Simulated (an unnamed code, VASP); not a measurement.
One calculation of W, two programs

Contents of INCAR:

```
SYSTEM = W
  ALGO = Normal
  EDIFF = 1E-7
  ENCUT = 520
  GGA = CA
  ISIF = 2
  ISMEAR = -1
  LASPH = .True.
  LCHARG = .True.
  LELF = .True.
  LREAL = .False.
  LVHAR = .True.
  LWAVE = .False.
  NBANDS = 13
  NELM = 60
  PREC = Accurate
  SIGMA = 0.6
```

File KPOINTS:

```
k-points
0
Gamma
  14 14 14
  0 0 0
```

Contents of POSCAR:

```
W
1.0
   -1.5676867250      1.5676867250      1.5676867250
    1.5676867250     -1.5676867250      1.5676867250
    1.5676867250      1.5676867250     -1.5676867250
W
1
Direct
    0.0000000000      0.0000000000      0.0000000000
```

Input for the unnamed code:

```yaml
crystal:
  lattice:
    - [-1.567686725, 1.567686725, 1.567686725]
    - [1.567686725, -1.567686725, 1.567686725]
    - [1.567686725, 1.567686725, -1.567686725]
  atoms:
    - { symbol: W, position: [0.0, 0.0, 0.0] }
hamiltonian:
  xc: lda
  pseudopotentials:
    kind: paw
    paw:
      W: "pseudopotentials/W.paw"
basis:
  ecutwfc: 420
  fft_grid_basis: typed
kpoints:
  mp_grid: { grid: [14, 14, 14], shift: [0, 0, 0] }
magnetization:
  spin_polarized: false
scf:
  occupations: { method: fermi_dirac, width: 0.6 }
  lower_state_search: "off"
output:
  stress: true
```

Alike in both runs: task single point; functional LDA; k mesh 14 × 14 × 14; occupations fermi-dirac, width 0.6 eV; no spin polarisation.

|  | VASP | unnamed code |
| --- | --- | --- |
| version | VASP 6.6.1 | unnamed code |
| potentials or method | VASP PAW LDA potentials, release 64 (W_sv), cutoff 520 eV | plane waves (420 eV) with PAW, scalar-relativistic |
| valence electrons in the cell | 14 | 14 |

|  | VASP | unnamed code | unnamed code less VASP |
| --- | --- | --- | --- |
| pressure (GPa) | 6.1 | 4.2 | -1.96 |

LDA's correlation is that of Perdew and Zunger in VASP and of Perdew and Wang (1992) in the unnamed code.

Neither program's run includes spin-orbit coupling.

Run times:

|  | unnamed code | VASP |
| --- | --- | --- |
| wall time | 0.59 s | not given |
| run on | 2 threads | 1 core |
| processor | Arm Neoverse V2 | AMD EPYC 9R45 (Zen 5) |
| launch command | `dft run input.yaml --threads 2 --pin off --max-ram 5120MiB --backend cpu --events-out ev --progress --plain --runs-dir out` | `mpirun -np 1 vasp_std > vasp.out` |

Each run was timed once on a shared host, so it is rough. A time includes anything else that the run computed. The unnamed code was a development build. These times show the scale of the cost.
